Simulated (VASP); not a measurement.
Runs of VASP 6.6.1 on VN2. The structure is that of space group I4/mcm (No. 140), or close to it. The cells are those of the table. 

```csv
cell,gap on the mesh (eV),pressure (GPa),largest force (eV/Å)
"a = 3.974 Å, angles 110.6, 110.6, 107.1°, 6 atoms",none,-14.7,0.53
"a = 3.952 Å, angles 115.8, 115.8, 97.4°, 6 atoms",none,(a),0.41
"a = 3.911 Å, angles 115.1, 115.1, 98.8°, 6 atoms",none,12.1,0.51
"a = 3.891 Å, angles 112.8, 112.8, 103.0°, 6 atoms",none,8.8,0.15
"a = 4.010 Å, angles 115.0, 115.0, 98.8°, 6 atoms",none,-11.9,0.19
"a = 3.989 Å, angles 112.8, 112.8, 103.0°, 6 atoms",none,-14.7,0.37
```

Alike in all rows: task single point; level PBE; potentials or basis VASP PAW PBE potentials, release 64 (V_sv, N); no spin polarisation; k mesh 16 × 16 × 16; cutoff (eV) 520; smearing gaussian 0.15 eV.

Task: Estimate the missing entries.

Result: (a) 4.9.

Caveats: the run has no spin polarisation; the stress differs along the axes, from -36 to 27 GPa (at least some runs); the stress differs along the axes, from -17 to 16 GPa (at least some runs); the stress differs along the axes, from -4 to 20 GPa (at least some runs); the stress differs along the axes, from 4 to 18 GPa (at least some runs); the stress differs along the axes, from -23 to -6 GPa (at least some runs); the stress differs along the axes, from -20 to -5 GPa (at least some runs).

A gap of «none» marks levels without a gap at the run's occupations.

Timing: 6 timed runs behind this (PBE single point; inputs of 6 atoms) took 6.2 to 9.8 min of wall time each (median 7.9 min), on one MPI rank of AMD EPYC 7R13 (Zen 3) or Intel Xeon Platinum 8488C (Sapphire Rapids). Launch command: `mpirun -np 1 vasp_std > vasp.out`. The hosts were shared with other jobs.
